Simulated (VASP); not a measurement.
# Si (Imma) in VASP: single point with PBE

Aim: the single point of Si with PBE.

Everything below comes from runs of VASP 6.6.1. Logs are shortened: lines on timing, memory, paths and dates and some standing lists are left out, and cuts for length are marked.

## Step 1: The cell of the first run

The structure is orthorhombic, space group Imma (No. 74). Conventional cell: a = 4.591 Å, b = 4.947 Å, c = 2.695 Å, α = 90.00°, β = 90.00°, γ = 90.00°. Si (site symmetry mm2) has 10 Si at 2.47 to 3.36 Å within 3.4 Å.

## Step 2: Single point, PBE

INCAR

```
PREC = Accurate ; ENCUT = 500
EDIFF = 1E-6 ; ISMEAR = 0
SIGMA = 0.1 ; LREAL = F
LASPH = T ; NELM = 120
ALGO = Normal ; ISIF = 2
LWAVE = F ; LCHARG = T
GGA = PE ; LELF = T
LVHAR = T ; NBANDS = 11
GGA_COMPAT = F
```

KPOINTS

```
regular mesh
0
Gamma
  8 8 8
```

POSCAR

```
Si
1.0
   -2.2956731642      2.4733832521      1.3476989035
    2.2956731642     -2.4733832521      1.3476989035
    2.2956731642      2.4733832521     -1.3476989035
Si
2
Direct
    0.6714070625      0.4214070625      0.2500000000
    0.3285929375      0.5785929375      0.7500000000
```

Potentials or basis: VASP PAW PBE potentials, release 64 (Si).

The run is started by

```console
> cat potpaw_PBE.64/Si/POTCAR > POTCAR
> mpirun -np 1 vasp_std > vasp.out
```

OUTCAR:

```text
PREC = Accurate
   ENCUT = 500
   EDIFF = 1E-6
   ISMEAR = 0
   LREAL = F
   LASPH = T
   NELM = 120
   ISIF = 2
   GGA = PE

 ion  position               nearest neighbor table
   1  0.671  0.421  0.250-   2 2.47   2 2.47   2 2.51   2 2.51   2 2.90   2 2.90
   2  0.329  0.579  0.750-   1 2.47   1 2.47   1 2.51   1 2.51   1 2.90   1 2.90

  LATTYP: Found a body centered orthorhombic cell.
 ALAT       =     2.6953978070
 B/A-ratio  =     1.7034021162
 C/A-ratio  =     1.8352639790

  Lattice vectors:

 A1 = (   2.2956731642,  -2.4733832521,   1.3476989035)
 A2 = (  -2.2956731642,  -2.4733832521,  -1.3476989035)
 A3 = (   2.2956731642,   2.4733832521,  -1.3476989035)

Analysis of symmetry for initial positions (statically):
=====================================================================
 Subroutine PRICEL returns:
 Original cell was already a primitive cell.

 Routine SETGRP: Setting up the symmetry group for a
 body centered orthorhombic supercell.

 Subroutine GETGRP returns: Found  8 space group operations
 (whereof  4 operations were pure point group operations)
 out of a pool of  8 trial point group operations.

The static configuration has the point symmetry C_2h.
 The point group associated with its full space group is D_2h.

Analysis of symmetry for dynamics (positions and initial velocities):
=====================================================================
 Subroutine PRICEL returns:
 Original cell was already a primitive cell.

 Routine SETGRP: Setting up the symmetry group for a
 body centered orthorhombic supercell.

 Subroutine GETGRP returns: Found  8 space group operations
 (whereof  4 operations were pure point group operations)
 out of a pool of  8 trial point group operations.

The dynamic configuration has the point symmetry C_2h.
 The point group associated with its full space group is D_2h.

 Subroutine INISYM returns: Found  8 space group operations
 (whereof  4 operations are pure point group operations),
 and found     1 'primitive' translations

----------------------------------------------------------------------------------------

                                     Primitive cell

  volume of cell :      30.6094

  direct lattice vectors                    reciprocal lattice vectors
    -2.295673164  2.473383252  1.347698903     0.000000000  0.202152254  0.371002750
     2.295673164 -2.473383252  1.347698903     0.217801039  0.000000000  0.371002750
     2.295673164  2.473383252 -1.347698903     0.217801039  0.202152254  0.000000000

  length of vectors
     3.633735313  3.633735313  3.633735313     0.422502751  0.430209639  0.297157915

  position of ions in fractional coordinates (direct lattice)
     0.671407063  0.421407063  0.250000000
     0.328592937  0.578592937  0.750000000

  ion indices of the primitive-cell ions
   primitive index   ion index
                 1           1
                 2           2

----------------------------------------------------------------------------------------

 KPOINTS: regular mesh

Automatic generation of k-mesh.
 Grid dimensions read from file:
 generate k-points for:    8    8    8

 Generating k-lattice:

  Cartesian coordinates                     Fractional coordinates (reciprocal lattice)
     0.000000000  0.025269032  0.046375344     0.125000000  0.000000000  0.000000000
     0.027225130  0.000000000  0.046375344     0.000000000  0.125000000  0.000000000
     0.027225130  0.025269032  0.000000000     0.000000000  0.000000000  0.125000000

  Length of vectors
     0.052812844  0.053776205  0.037144739

  Shift w.r.t. Gamma in fractional coordinates (k-lattice)
     0.000000000  0.000000000  0.000000000

 Subroutine IBZKPT returns following result:
 ===========================================

 Found     95 irreducible k-points:

 Following reciprocal coordinates:
            Coordinates               Weight
  0.000000  0.000000  0.000000      1.000000
  0.125000  0.000000  0.000000      4.000000
  0.250000  0.000000  0.000000      4.000000
  0.375000  0.000000  0.000000      4.000000
  0.500000  0.000000  0.000000      2.000000
  0.000000  0.125000  0.000000      4.000000
[... 16 lines left out ...]
  0.125000  0.375000  0.000000      8.000000
  0.250000  0.375000 -0.000000      8.000000
 [... further k-points ...]
   k-points           NKPTS =     95   k-points in BZ     NKDIM =     95   number of bands    NBANDS=     11
   number of dos      NEDOS =    301   number of ions     NIONS =      2
   total plane-waves  NPLWV =  21952
   dimension x,y,z NGX =    28 NGY =   28 NGZ =   28
   dimension x,y,z NGXF=    56 NGYF=   56 NGZF=   56
   ions per type =               2
   NGX,Y,Z   is equivalent  to a cutoff of  12.81, 12.81, 12.81 a.u.
   NGXF,Y,Z  is equivalent  to a cutoff of  25.62, 25.62, 25.62 a.u.
 SYSTEM =  unknown system
   PREC   = accura    normal or accurate (medium, high low for compatibility)
   ISTART =      0    job   : 0-new  1-cont  2-samecut
   ICHARG =      2    charge: 1-file 2-atom 10-const
   ISPIN  =      1    spin polarized calculation?
   LNONCOLLINEAR =      F non collinear calculations
   LSORBIT =      F    spin-orbit coupling
   LASPH  =      T    aspherical Exc in radial PAW
   ENCUT  =  500.0 eV  36.75 Ry    6.06 a.u.   6.63  6.63  6.63*2*pi/ulx,y,z
   NELM   =    120;   NELMIN=  2; NELMDL= -5     # of ELM steps
   EDIFF  = 0.1E-05   stopping-criterion for ELM
   LREAL  =      F    real-space projection
   EDIFFG = 0.1E-04   stopping-criterion for IOM
   NSW    =      0    number of steps for IOM
   IBRION =     -1    ionic relax: 0-MD 1-quasi-New 2-CG
   NFREE  =      0    steps in history (QN), initial steepest desc. (CG)
   ISIF   =      2    stress and relaxation
   ISYM   =      2    0-nonsym 1-usesym 2-fastsym
   POTIM  = 0.5000    time-step for ionic-motion
   TEBEG  =    0.0;   TEEND  =   0.0 temperature during run
   PSTRESS=    0.0 pullay stress
   NELECT =       8.0000    total number of electrons
   NUPDOWN=      -1.0000    fix difference up-down
   EMIN   =  10.00;   EMAX   =-10.00  energy-range for DOS
   EFERMI =   0.00;   METHOD = LEGACY
   ISMEAR =     0;   SIGMA  =   0.10  broadening in eV -4-tet -1-fermi 0-gaus
   EFERMI_NEDOS =   21; number of points for ismear=-14 and -15
   IALGO  =     38    algorithm
   IMIX   =      4    mixing-type and parameters
     AMIX     =   0.40;   BMIX     =  1.00
     AMIX_MAG =   1.60;   BMIX_MAG =  1.00
  volume/ion in A,a.u.               =      15.30       103.28
  Fermi-wavevector in a.u.,A,eV,Ry     =   1.046695  1.977966 14.906133  1.095570
  Thomas-Fermi vector in A             =   2.181544
   LORBIT       =      0    0 simple, 1 ext, 2 COOP (PROOUT), +10 PAW based schemes
   GGA     = PE    functional components
   LHFCALC =     F    Hartree Fock is set to
   AEXX    =    0.0000 exact exchange contribution
   IVDW    =     0    specifies the selected vdW correction
   LEPSILON=     F    determine dielectric tensor
   LRPA    =     F    only Hartree local field effects (RPA)
 non-spin polarized calculation
 Gauss-broadening in eV      SIGMA  =   0.10
  energy-cutoff  :      500.00
  volume of cell :       30.61
 maximum number of plane-waves:       792
 NGX is ok and might be reduce to    28

 number of electron       8.0000000 magnetization

 Free energy of the ion-electron system (eV)
  ---------------------------------------------------
  ext. energy  EPLUGINS =         0.00000000
  ---------------------------------------------------
  free energy    TOTEN  =       -10.25606082 eV

  energy without entropy =      -10.25181119  energy(sigma->0) =      -10.25393600

 E-fermi :   9.1081     XC(G=0): -10.8894

 val. band max:        9.0678516873   @ k =   0.2500   0.0000   0.0000
 cond. band min:       9.1614340960   @ k =   0.5000   0.1250  -0.0000
 fundamental gap:      0.0935824087
 Fermi energy:         9.1080532302

 k-point     1 :       0.0000    0.0000    0.0000
  band No.  band energies     occupation
      1      -4.6100      2.00000
      2       6.3901      2.00000
      3       7.2024      2.00000
      4       7.4239      2.00000
      5      10.8362      0.00000
      6      16.3594      0.00000
      7      16.9835      0.00000
      8      18.0240      0.00000
      9      18.1029      0.00000
     10      19.1409      0.00000
     11      21.0214      0.00000

 k-point     2 :       0.1250    0.0000    0.0000
  band No.  band energies     occupation
      1      -4.2096      2.00000
      2       6.2967      2.00000
      3       6.3287      2.00000
      4       8.9557      1.96877
      5      11.6457      0.00000
      6      13.9545      0.00000
      7      14.5957      0.00000
      8      16.5183      0.00000
      9      17.0304      0.00000
     10      18.3112      0.00000
     11      20.6137      0.00000

 k-point     3 :       0.2500    0.0000    0.0000
  band No.  band energies     occupation
      1      -3.0150      2.00000
      2       5.9764      2.00000
      3       6.4381      2.00000
      4       9.0679      1.43033
      5      11.8461      0.00000
      6      12.0185      0.00000
      7      13.2623      0.00000
      8      14.3808      0.00000
      9      14.6380      0.00000
     10      16.2941      0.00000
     11      22.5817      0.00000

 k-point     4 :       0.3750    0.0000    0.0000
  band No.  band energies     occupation
      1      -1.0502      2.00000
      2       4.9870      2.00000
      3       6.7462      2.00000
      4       6.9974      2.00000
      5       9.6143      0.00000
      6      11.0772      0.00000
      7      13.3528      0.00000
      8      13.8039      0.00000
      9      16.0565      0.00000
     10      17.0697      0.00000
     11      23.2054      0.00000
[... 239 lines left out ...]
 k-point    22 :       0.0000    0.3750    0.0000
  band No.  band energies     occupation
      1      -0.9127      2.00000
      2       5.1189      2.00000
      3       6.0585      2.00000
      4       6.8607      2.00000
      5       8.6919      2.00000
      6      11.4716      0.00000
      7      14.5199      0.00000
      8      14.9971      0.00000
      9      16.2895      0.00000
     10      18.3065      0.00000
     11      20.5937      0.00000

 k-point    23 :       0.1250    0.3750    0.0000
  band No.  band energies     occupation
      1       1.1758      2.00000
      2       3.0930      2.00000
      3       5.3264      2.00000
      4       6.7234      2.00000
      5       8.4667      2.00000
      6      11.3161      0.00000
      7      12.7676      0.00000
      8      16.3567      0.00000
      9      17.4254      0.00000
     10      20.6986      0.00000
     11      21.0500      0.00000

 k-point    24 :       0.2500    0.3750   -0.0000
  band No.  band energies     occupation
      1       1.0727      2.00000
      2       2.1768      2.00000
      3       4.4189      2.00000
      4       7.4741      2.00000
      5       9.1984      0.20155
      6      11.1299      0.00000
      7      14.7023      0.00000
      8      16.9194      0.00000
      9      18.1142      0.00000
     10      19.6987      0.00000
     11      21.1965      0.00000

 [... further k-points ...]
[... 5 lines left out ...]
  --------------------------------------------------------------------------------------
  -------------------------------------------------------------------------------------
  Total        0.5172751     -0.2947342      0.0543273      0.0000000      0.0000000      0.0000000
  in kB       27.0755846    -15.4271889      2.8436367      0.0000000      0.0000000      0.0000000
  external PRESSURE =       4.8306774 kB  Pullay stress =       0.0000000 kB

 VOLUME and BASIS-vectors are now :
 -----------------------------------------------------------------------------
  energy-cutoff  :      500.00
  volume of cell :       30.61
      direct lattice vectors                 reciprocal lattice vectors
    -2.295673164  2.473383252  1.347698903     0.000000000  0.202152254  0.371002750
     2.295673164 -2.473383252  1.347698903     0.217801039  0.000000000  0.371002750
     2.295673164  2.473383252 -1.347698903     0.217801039  0.202152254  0.000000000

 POSITION                                       TOTAL-FORCE (eV/Angst)
 -----------------------------------------------------------------------------------
     -0.00000      1.23669      1.13586         0.000000      0.000000      0.050767
      2.29567      1.23669      0.21184        -0.000000     -0.000000     -0.050767
 -----------------------------------------------------------------------------------
    total drift:                                0.000000      0.000000     -0.000000

  FREE ENERGIE OF THE ION-ELECTRON SYSTEM (eV)
  ---------------------------------------------------
  free  energy   TOTEN  =       -10.2560608186 eV

  energy  without entropy=      -10.2518111911  energy(sigma->0) =      -10.25393600
```

Wall time 25 s (1 thread of Intel Xeon 8481C, shared host); peak memory 0.16 GiB.

What came out:

```
Free energy            : -10.2561 eV
Pressure               : 0.5 GPa
Largest force          : 0.051 eV/Å
Band gap on the k mesh : zero (bands 4 and 5 overlap by 6.34 eV)
```

Forces on the atoms (eV/Å):
```
Si   0.000  0.000  0.051
Si   0.000  0.000 -0.051
```

Stress tensor (GPa, compression positive):
```
 2.71  0.00  0.00
 0.00 -1.54  0.00
 0.00  0.00  0.28
```

The gap in the log of VASP goes by the Fermi energy; the results here count the filled bands.